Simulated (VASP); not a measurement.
Wanted: the native input for a VASP 6.6.1 run.

```yaml
Task: single point
Functional: PBE0
Potentials_or_basis: VASP PAW PBE potentials, release 64 (Fe, Br, I)
Cutoff: 520 eV
k_mesh: 6 × 6 × 1
Occupations: gaussian, width 0.01 eV
Spin: no spin polarisation
Dipole_correction: yes
Grid_for_exact_exchange_PRECFOCK: Normal
Further_INCAR_settings: ALGO = Normal; EDIFF = 1e-06; NBANDS = 18
Share_of_exact_exchange: 0.25
```

System: FeIBr, a slab with vacuum.

```
CELL_PARAMETERS angstrom
3.73419 0.00000 0.00000
-1.86710 3.23390 0.00000
0.00000 0.00000 30.04008
ATOMIC_POSITIONS crystal
Fe 0.00000 0.00000 0.30062
Br 0.33333 0.66667 0.34506
I 0.66667 0.33333 0.25312
```

These files were run (other wordings do the same):

POSCAR

```
FeIBr
1.0
    3.7341909416      0.0000000000      0.0000000000
   -1.8670954708      3.2339042180      0.0000000000
    0.0000000000      0.0000000000     30.0400842064
Fe Br I
1 1 1
Direct
    0.0000000000      0.0000000000      0.3006199479
    0.3333333333      0.6666666667      0.3450613275
    0.6666666667      0.3333333333      0.2531178029
```

INCAR.step1

```
SYSTEM = FeIBr
  ALGO = Normal
  DIPOL = 0.5 0.5 0.300
  EDIFF = 1E-5
  ENCUT = 520
  GGA = PE
  IDIPOL = 3
  ISIF = 2
  ISMEAR = 0
  LASPH = .True.
  LCHARG = .False.
  LDIPOL = .True.
  LREAL = .False.
  LWAVE = .True.
  NBANDS = 18
  NELM = 80
  PREC = Accurate
  SIGMA = 0.01
```

INCAR.step2

```
SYSTEM = FeIBr
  AEXX = 0.25
  ALGO = Normal
  DIPOL = 0.5 0.5 0.300
  EDIFF = 1E-6
  ENCUT = 520
  GGA = PE
  IDIPOL = 3
  ISIF = 2
  ISMEAR = 0
  ISTART = 1
  LASPH = .True.
  LCHARG = .False.
  LDIPOL = .True.
  LHFCALC = .True.
  LREAL = .False.
  LWAVE = .False.
  NBANDS = 18
  NELM = 80
  PREC = Accurate
  PRECFOCK = Normal
  SIGMA = 0.01
```

KPOINTS

```
k-points
0
Gamma
  6 6 1
  0 0 0
```

Potentials or basis: VASP PAW PBE potentials, release 64 (Fe, Br, I).

The run is started by

```sh
$ cat potpaw_PBE.64/Fe/POTCAR potpaw_PBE.64/Br/POTCAR potpaw_PBE.64/I/POTCAR > POTCAR
$ cp INCAR.step1 INCAR
$ mpirun -np 1 vasp_std > vasp.out
$ cp INCAR.step2 INCAR
$ mpirun -np 1 vasp_std > vasp.out
```

It gave:

```
Largest force          : 0.335 eV/Å
Band gap on the k mesh : 4.54 eV
```

Caveat: the PAW data sets were made with another functional, which shifts forces and pressure a little; spin-orbit coupling is left out, which moves the levels of the heavy elements; the run has no spin polarisation.

It took 47 min on 1 thread of Intel(R) Xeon(R) Platinum 8259CL CPU @ 2.50GHz (Skylake/Cascade Lake), with other jobs on the host, peak memory 0.56 GiB.
